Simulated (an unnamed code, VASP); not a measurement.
CuO in VASP and in the unnamed code

Contents of INCAR:

```
PREC = Accurate
ENCUT = 820
EDIFF = 1E-6
ISMEAR = -1
SIGMA = 0.05
LREAL = F
LASPH = T
NELM = 120
ALGO = Normal
ISIF = 2
LWAVE = F
LCHARG = F
NBANDS = 33
GGA_COMPAT = F
```

The input KPOINTS:

```
Automatic mesh
0
Gamma
  10 10 5
```

Contents of POSCAR:

```
CuO
1.0
    2.3129616560     -1.6902431073      0.0000000000
    2.3129616560      1.6902431073      0.0000000000
   -0.8489238166      0.0000000000      4.9910572484
Cu O
2 2
Direct
    0.4968000000      0.0032000000      0.5000000000
    0.0032000000      0.4968000000      0.0000000000
    0.4056000000      0.5714000000      0.7537000000
    0.5714000000      0.4056000000      0.2537000000
```

Contents of input.yaml:

```yaml
crystal:
  lattice:
    - [2.312961656, -1.6902431073, 0.0]
    - [2.312961656, 1.6902431073, 0.0]
    - [-0.8489238166, 0.0, 4.9910572484]
  atoms:
    - { symbol: Cu, position: [0.4968, 0.0032, 0.5] }
    - { symbol: Cu, position: [0.0032, 0.4968, 0.0] }
    - { symbol: O, position: [0.4056, 0.5714, 0.7537] }
    - { symbol: O, position: [0.5714, 0.4056, 0.2537] }
hamiltonian:
  xc: lda
  pseudopotentials: { kind: paw }
kpoints:
  mp_grid: { grid: [10, 10, 5] }
scf:
  occupations: { method: fermi_dirac, width: 0.05 }
output:
  forces: true
  stress: true
  eigenvalues: true
```

Alike in both runs: task single point; functional LDA; k mesh 10 × 10 × 5; occupations fermi-dirac, width 0.05 eV; no spin polarisation.

|  | VASP | unnamed code |
| --- | --- | --- |
| version | VASP 6.6.1 | unnamed code |
| potentials or method | VASP PAW LDA potentials, release 64 (Cu_sv_GW, O) | unnamed-code PAW |
| plane-wave cutoff (eV) | 820 | 420 |
| valence electrons in the cell | 50 | 50 |

The unnamed code gave:

```
gap on the k mesh at the Fermi level (eV)                     : none
pressure (GPa)                                                : -2.3
traceless stress, the component that is largest in VASP (GPa) : 2.07
rms of the force components (eV/Å)                            : 0.460
```

Problem. Which values does VASP return?

Solution. gap on the k mesh at the Fermi level (eV): none; pressure (GPa): -2.4; traceless stress, the component that is largest in VASP (GPa): 1.79; rms of the force components (eV/Å): 0.470.

LDA's correlation is that of Perdew and Zunger in VASP and of Perdew and Wang (1992) in the unnamed code. Atom by atom the forces differ by 0.020 eV/Å (rms over components). A gap of «none» marks a metal or a gap that the smearing closes.

Cost of the runs:

- unnamed code: 6.5 s of wall time on 2 threads of an AMD EPYC 7R13 (Zen 3), started by `dft run input.yaml --threads 2 --pin off --max-ram 5632MiB --backend cpu --events-out ev --progress --plain --runs-dir out`.

Each run was timed once on a shared host, so it is rough. A run may also have computed things that aren't shown. The unnamed code was a development build.
